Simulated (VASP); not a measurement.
# PtF2 (Cmm2) in VASP: single point with PBE

Aim: the single point of PtF2 with PBE.

Program: VASP 6.6.1. These are calculated values, not measurements. Logs are shortened: lines on timing, memory, paths and dates and some standing lists are left out, and cuts for length are marked.

### 1 The cell of the first run

Symmetry: Cmm2, No. 35, orthorhombic system. Conventional cell: a = 3.595 Å, b = 4.823 Å, c = 4.689 Å, α = 90.00°, β = 90.00°, γ = 90.00°. Pt (site symmetry mm2) has 2 F at 1.74 Å within 2.3 Å. Within 2.3 Å of F (site symmetry m) lie 1 Pt at 1.74 Å and 2 F at 1.74 to 1.86 Å.

The cell was generated, and may not be a known phase.

### 2 Single point, PBE

INCAR

```
PREC = Accurate ; ENCUT = 700
EDIFF = 1E-6 ; ISMEAR = 0
SIGMA = 0.1 ; LREAL = False
LASPH = True ; NELM = 120
ALGO = Normal ; ISIF = 2
LWAVE = False ; LCHARG = False
GGA = PE ; NBANDS = 23
GGA_COMPAT = False
```

KPOINTS

```
Automatic mesh
0
Gamma
  6 6 4
```

POSCAR

```
PtF2
1.0
    1.7976173800     -2.4112845000      0.0000000000
    1.7976173800      2.4112845000      0.0000000000
    0.0000000000      0.0000000000      4.6893492800
Pt F
1 2
Direct
    0.5000000000      0.5000000000      0.2797485900
    0.7418291300      0.7418291300      0.6007451100
    0.2581708700      0.2581708700      0.6007451100
```

Potentials or basis: VASP PAW PBE potentials, release 64 (Pt_sv_GW, F).

Started as:

```console
$ cat potpaw_PBE.64/Pt_sv_GW/POTCAR potpaw_PBE.64/F/POTCAR > POTCAR
$ mpirun -np 1 vasp_std > vasp.out
```

OUTCAR:

```text
PREC = Accurate
   ENCUT = 700
   EDIFF = 1E-6
   ISMEAR = 0
   LREAL = False
   LASPH = True
   NELM = 120
   ISIF = 2
   GGA = PE

 ion  position               nearest neighbor table
   1  0.500  0.500  0.280-   2 1.74   3 1.74
   2  0.742  0.742  0.601-   1 1.74   3 1.74   3 1.86
   3  0.258  0.258  0.601-   1 1.74   2 1.74   2 1.86

  LATTYP: Found a base centered orthorhombic cell.
 ALAT       =     3.5952347600
 B/A-ratio  =     1.3413780523
 C/A-ratio  =     1.3043235263

  Lattice vectors:

 A1 = (   1.7976173800,  -2.4112845000,   0.0000000000)
 A2 = (   1.7976173800,   2.4112845000,   0.0000000000)
 A3 = (   0.0000000000,   0.0000000000,   4.6893492800)

Analysis of symmetry for initial positions (statically):
=====================================================================
 Subroutine PRICEL returns:
 Original cell was already a primitive cell.

 Routine SETGRP: Setting up the symmetry group for a
 base centered orthorhombic supercell.

 Subroutine GETGRP returns: Found  4 space group operations
 (whereof  4 operations were pure point group operations)
 out of a pool of  8 trial point group operations.

The static configuration has the point symmetry C_2v.

Analysis of symmetry for dynamics (positions and initial velocities):
=====================================================================
 Subroutine PRICEL returns:
 Original cell was already a primitive cell.

 Routine SETGRP: Setting up the symmetry group for a
 base centered orthorhombic supercell.

 Subroutine GETGRP returns: Found  4 space group operations
 (whereof  4 operations were pure point group operations)
 out of a pool of  8 trial point group operations.

The dynamic configuration has the point symmetry C_2v.

 Subroutine INISYM returns: Found  4 space group operations
 (whereof  4 operations are pure point group operations),
 and found     1 'primitive' translations

----------------------------------------------------------------------------------------

                                     Primitive cell

  volume of cell :      40.6526

  direct lattice vectors                    reciprocal lattice vectors
     1.797617380 -2.411284500  0.000000000     0.278145953 -0.207358360  0.000000000
     1.797617380  2.411284500  0.000000000     0.278145953  0.207358360  0.000000000
     0.000000000  0.000000000  4.689349280     0.000000000  0.000000000  0.213249204

  length of vectors
     3.007610544  3.007610544  4.689349280     0.346933223  0.346933223  0.213249204

  position of ions in fractional coordinates (direct lattice)
     0.500000000  0.500000000  0.279748590
     0.741829130  0.741829130  0.600745110
     0.258170870  0.258170870  0.600745110

  ion indices of the primitive-cell ions
   primitive index   ion index
                 1           1
                 2           2
                 3           3

----------------------------------------------------------------------------------------

 KPOINTS: Automatic mesh

Automatic generation of k-mesh.
 Grid dimensions read from file:
 generate k-points for:    6    6    4

 Generating k-lattice:

  Cartesian coordinates                     Fractional coordinates (reciprocal lattice)
     0.046357659 -0.034559727  0.000000000     0.166666667  0.000000000  0.000000000
     0.046357659  0.034559727  0.000000000     0.000000000  0.166666667  0.000000000
     0.000000000  0.000000000  0.053312301     0.000000000  0.000000000  0.250000000

  Length of vectors
     0.057822204  0.057822204  0.053312301

  Shift w.r.t. Gamma in fractional coordinates (k-lattice)
     0.000000000  0.000000000  0.000000000

 Subroutine IBZKPT returns following result:
 ===========================================

 Found     39 irreducible k-points:

 Following reciprocal coordinates:
            Coordinates               Weight
  0.000000  0.000000  0.000000      1.000000
  0.166667  0.000000  0.000000      4.000000
  0.333333  0.000000  0.000000      4.000000
  0.500000 -0.000000  0.000000      2.000000
  0.166667  0.166667  0.000000      2.000000
  0.333333  0.166667  0.000000      4.000000
[... 16 lines left out ...]
  0.333333  0.333333  0.250000      4.000000
  0.500000  0.333333  0.250000      8.000000
 [... further k-points ...]
   k-points           NKPTS =     39   k-points in BZ     NKDIM =     39   number of bands    NBANDS=     23
   number of dos      NEDOS =    301   number of ions     NIONS =      3
   total plane-waves  NPLWV =  31360
   dimension x,y,z NGX =    28 NGY =   28 NGZ =   40
   dimension x,y,z NGXF=    56 NGYF=   56 NGZF=   80
   ions per type =               1   2
   NGX,Y,Z   is equivalent  to a cutoff of  15.48, 15.48, 14.18 a.u.
   NGXF,Y,Z  is equivalent  to a cutoff of  30.95, 30.95, 28.36 a.u.
 SYSTEM =  unknown system
   PREC   = accura    normal or accurate (medium, high low for compatibility)
   ISTART =      0    job   : 0-new  1-cont  2-samecut
   ICHARG =      2    charge: 1-file 2-atom 10-const
   ISPIN  =      1    spin polarized calculation?
   LNONCOLLINEAR =      F non collinear calculations
   LSORBIT =      F    spin-orbit coupling
   LASPH  =      T    aspherical Exc in radial PAW
   ENCUT  =  700.0 eV  51.45 Ry    7.17 a.u.   6.49  6.49 10.12*2*pi/ulx,y,z
   NELM   =    120;   NELMIN=  2; NELMDL= -5     # of ELM steps
   EDIFF  = 0.1E-05   stopping-criterion for ELM
   LREAL  =      F    real-space projection
   EDIFFG = 0.1E-04   stopping-criterion for IOM
   NSW    =      0    number of steps for IOM
   IBRION =     -1    ionic relax: 0-MD 1-quasi-New 2-CG
   NFREE  =      0    steps in history (QN), initial steepest desc. (CG)
   ISIF   =      2    stress and relaxation
   ISYM   =      2    0-nonsym 1-usesym 2-fastsym
   POTIM  = 0.5000    time-step for ionic-motion
   TEBEG  =    0.0;   TEEND  =   0.0 temperature during run
   PSTRESS=    0.0 pullay stress
   NELECT =      32.0000    total number of electrons
   NUPDOWN=      -1.0000    fix difference up-down
   EMIN   =  10.00;   EMAX   =-10.00  energy-range for DOS
   EFERMI =   0.00;   METHOD = LEGACY
   ISMEAR =     0;   SIGMA  =   0.10  broadening in eV -4-tet -1-fermi 0-gaus
   EFERMI_NEDOS =   21; number of points for ismear=-14 and -15
   IALGO  =     38    algorithm
   IMIX   =      4    mixing-type and parameters
     AMIX     =   0.40;   BMIX     =  1.00
     AMIX_MAG =   1.60;   BMIX_MAG =  1.00
  volume/ion in A,a.u.               =      13.55        91.45
  Fermi-wavevector in a.u.,A,eV,Ry     =   1.511572  2.856456 31.087254  2.284849
  Thomas-Fermi vector in A             =   2.621611
   LORBIT       =      0    0 simple, 1 ext, 2 COOP (PROOUT), +10 PAW based schemes
   GGA     = PE    functional components
   LHFCALC =     F    Hartree Fock is set to
   AEXX    =    0.0000 exact exchange contribution
   IVDW    =     0    specifies the selected vdW correction
   LEPSILON=     F    determine dielectric tensor
   LRPA    =     F    only Hartree local field effects (RPA)
 non-spin polarized calculation
 Gauss-broadening in eV      SIGMA  =   0.10
  energy-cutoff  :      700.00
  volume of cell :       40.65
 maximum number of plane-waves:      1730
 NGX is ok and might be reduce to    28
   NGX = 13   NGY = 13   NGZ = 21

 number of electron      32.0000009 magnetization

 Free energy of the ion-electron system (eV)
  ---------------------------------------------------
  ext. energy  EPLUGINS =         0.00000000
  ---------------------------------------------------
  free energy    TOTEN  =        -5.76789490 eV

  energy without entropy =       -5.74699885  energy(sigma->0) =       -5.75744687

 E-fermi :   3.8099     XC(G=0): -10.6442

 val. band max:        3.8065275521   @ k =  -0.3333   0.3333   0.2500
 cond. band min:       3.8227691982   @ k =   0.0000   0.0000   0.0000
 fundamental gap:      0.0162416462
 Fermi energy:         3.8099035025

 k-point     1 :       0.0000    0.0000    0.0000
  band No.  band energies     occupation
      1     -95.3266      2.00000
      2     -50.2408      2.00000
      3     -49.5491      2.00000
      4     -48.7784      2.00000
      5     -22.7590      2.00000
      6     -18.7147      2.00000
[... 15 lines left out ...]
     22      21.3155      0.00000
     23      22.1229      0.00000

 k-point     2 :       0.1667    0.0000    0.0000
  band No.  band energies     occupation
      1     -95.3258      2.00000
      2     -50.2384      2.00000
      3     -49.5588      2.00000
      4     -48.7926      2.00000
      5     -22.5577      2.00000
      6     -19.0474      2.00000
[... 15 lines left out ...]
     22      18.8155      0.00000
     23      21.1354      0.00000

 k-point     3 :       0.3333    0.0000    0.0000
  band No.  band energies     occupation
      1     -95.3243      2.00000
      2     -50.2335      2.00000
      3     -49.5793      2.00000
      4     -48.8196      2.00000
      5     -22.0073      2.00000
      6     -19.8429      2.00000
[... 15 lines left out ...]
     22      18.5925      0.00000
     23      18.9924      0.00000

 k-point     4 :       0.5000   -0.0000    0.0000
  band No.  band energies     occupation
      1     -95.3234      2.00000
      2     -50.2310      2.00000
      3     -49.5900      2.00000
      4     -48.8324      2.00000
      5     -21.4953      2.00000
      6     -20.4698      2.00000
[... 15 lines left out ...]
     22      18.5120      0.00000
     23      19.4786      0.00000

 k-point     5 :       0.1667    0.1667    0.0000
  band No.  band energies     occupation
      1     -95.3250      2.00000
      2     -50.2356      2.00000
      3     -49.5706      2.00000
      4     -48.8069      2.00000
      5     -22.1398      2.00000
      6     -19.7140      2.00000
[... 434 lines left out ...]
 k-point    22 :      -0.1667    0.1667    0.2500
  band No.  band energies     occupation
      1     -95.3252      2.00000
      2     -50.2368      2.00000
      3     -49.5631      2.00000
      4     -48.8075      2.00000
      5     -22.5972      2.00000
      6     -18.8423      2.00000
[... 15 lines left out ...]
     22      18.9967      0.00000
     23      20.5503      0.00000

 k-point    23 :       0.3333    0.3333    0.2500
  band No.  band energies     occupation
      1     -95.3221      2.00000
      2     -50.2272      2.00000
      3     -49.5985      2.00000
      4     -48.8646      2.00000
      5     -21.5961      2.00000
      6     -20.1752      2.00000
[... 15 lines left out ...]
     22      16.9444      0.00000
     23      20.0139      0.00000

 k-point    24 :       0.5000    0.3333    0.2500
  band No.  band energies     occupation
      1     -95.3213      2.00000
      2     -50.2258      2.00000
      3     -49.6006      2.00000
      4     -48.8792      2.00000
      5     -22.0124      2.00000
      6     -19.4685      2.00000
[... 15 lines left out ...]
     22      17.4895      0.00000
     23      20.4094      0.00000

 [... further k-points ...]
[... 5 lines left out ...]
  --------------------------------------------------------------------------------------
  -------------------------------------------------------------------------------------
  Total       25.3993106      2.3643341     16.0478600      0.0000000      0.0000000      0.0000000
  in kB     1001.0233786     93.1818092    632.4692557      0.0000000      0.0000000      0.0000000
  external PRESSURE =     575.5581478 kB  Pullay stress =       0.0000000 kB

 VOLUME and BASIS-vectors are now :
 -----------------------------------------------------------------------------
  energy-cutoff  :      700.00
  volume of cell :       40.65
      direct lattice vectors                 reciprocal lattice vectors
     1.797617380 -2.411284500  0.000000000     0.278145953 -0.207358360  0.000000000
     1.797617380  2.411284500  0.000000000     0.278145953  0.207358360  0.000000000
     0.000000000  0.000000000  4.689349280     0.000000000  0.000000000  0.213249204

 POSITION                                       TOTAL-FORCE (eV/Angst)
 -----------------------------------------------------------------------------------
      1.79762      0.00000      1.31184         0.000000      0.000000    -11.434315
      2.66705      0.00000      2.81710         7.158998      0.000000      5.717157
      0.92818      0.00000      2.81710        -7.158998      0.000000      5.717157
 -----------------------------------------------------------------------------------
    total drift:                               -0.000000      0.000000     -0.001961

  FREE ENERGIE OF THE ION-ELECTRON SYSTEM (eV)
  ---------------------------------------------------
  free  energy   TOTEN  =        -5.7678949028 eV

  energy  without entropy=       -5.7469988471  energy(sigma->0) =       -5.75744687
```

It took 50 s on 1 thread of Intel Xeon Platinum 8375C at 2.90GHz (Ice Lake), shared host; peak memory 0.21 GiB.

Results:

| Property | Result |
| --- | --- |
| Free energy | -5.7679 eV |
| Pressure | 57.6 GPa |
| Largest force | 11.434 eV/Å |
| Band gap on the k mesh | zero (bands 16 and 17 overlap by 0.14 eV) |

Forces on the atoms (eV/Å):
```
Pt    0.000   0.000 -11.434
F     7.159   0.000   5.717
F    -7.159   0.000   5.717
```

Stress tensor (GPa, compression positive):
```
100.10   0.00   0.00
  0.00   9.32   0.00
  0.00   0.00  63.25
```

Levels at points of the mesh, in eV from the Fermi level:
```tsv
k point	band 13	band 14	band 15	band 16	band 17	band 18	band 19	band 20
(0.00, 0.00, 0.00)	-2.51	-1.75	-1.03	-0.90	0.01	1.78	10.63	11.79
(0.50, 0.00, 0.00)	-2.87	-1.63	-1.32	-0.11	0.23	2.76	4.28	11.26
(0.50, 0.50, 0.00)	-2.51	-0.40	-0.13	-0.04	1.34	4.60	5.07	9.98
(0.00, 0.00, 0.50)	-2.58	-1.91	-0.98	-0.07	0.44	1.52	7.53	13.44
(0.50, 0.00, 0.50)	-3.00	-1.60	-1.45	-0.30	0.05	3.68	4.78	11.25
(0.50, 0.50, 0.50)	-2.13	-0.27	-0.14	-0.07	1.05	3.94	5.69	10.62
```

Caveat: the k points lie up to 0.36 Å⁻¹ apart; spin-orbit coupling is left out, which moves the levels of the heavy elements; forces of over 1 eV/Å act on the atoms, so gaps and moduli don't describe the material at rest.
